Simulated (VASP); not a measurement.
A run of VASP 6.6.1 is set up as follows.

The input INCAR:

```
PREC = Accurate
ENCUT = 520
EDIFF = 1E-6
ISMEAR = -1
SIGMA = 0.1
LREAL = F
LASPH = T
NELM = 150
ALGO = Normal
ISIF = 2
LWAVE = F
LCHARG = F
ISPIN = 2
MAGMOM = 0 0.06 0.08 3.22
LORBIT = 11
LMAXMIX = 4
LDAU = T
LDAUTYPE = 2
LDAUL = -1 -1 2
LDAUU = 0 0 2.25
LDAUJ = 0 0 0
LDAUPRINT = 1
GGA = PE
NBANDS = 26
```

KPOINTS

```
Automatic mesh
0
Gamma
  7 7 3
  0.5 0 0
```

File POSCAR:

```
FePF2
1.0
    3.0953880000      0.0602330000     -0.0397550000
   -1.4955310000      2.5857190000     -0.0300700000
   -1.6113660000      0.7242280000      6.3910400000
P F Fe
1 2 1
Direct
    0.9704270000      0.9981790000      0.9973890000
    0.0539320000      0.8440090000      0.3118500000
    0.8876660000      0.1200370000      0.6581120000
    0.5417470000      0.5687270000      0.4958400000
```

Potentials or basis: VASP PAW PBE potentials, release 64 (P, F, Fe).

Launch:

```console
$ cat potpaw_PBE.64/P/POTCAR potpaw_PBE.64/F/POTCAR potpaw_PBE.64/Fe/POTCAR > POTCAR
$ mpirun -np 1 vasp_std > vasp.out
```

Problem. What does it give for the site moments?

Solution. P +0.00; F +0.05, +0.07; Fe +3.40 μB.

Problem. Predict the largest force.

Solution. 2.591 eV/Å.

Problem. Predict the pressure.

Solution. 14.4 GPa.

Problem. Predict the net moment.

Solution. 3.59 μB per cell.

Forces on the atoms (eV/Å):
```
P    0.024 -0.009 -0.100
F    0.397  0.550 -0.192
F    0.368  1.809  1.044
Fe  -0.790 -2.350 -0.753
```

Caveat: the stress differs along the axes, from 8 to 25 GPa; a cell with one magnetic atom can't hold antiferromagnetic order, which such compounds often take; forces of over 1 eV/Å act on the atoms, so gaps and moduli don't describe the material at rest. The state reached can hang on the start; a lower one may exist.

Run time: the PBE+U single point behind this (4 atoms in its input) took 2.5 min on one MPI rank of Intel Xeon 6975P-C (Granite Rapids). The host was shared, so the time is rough.
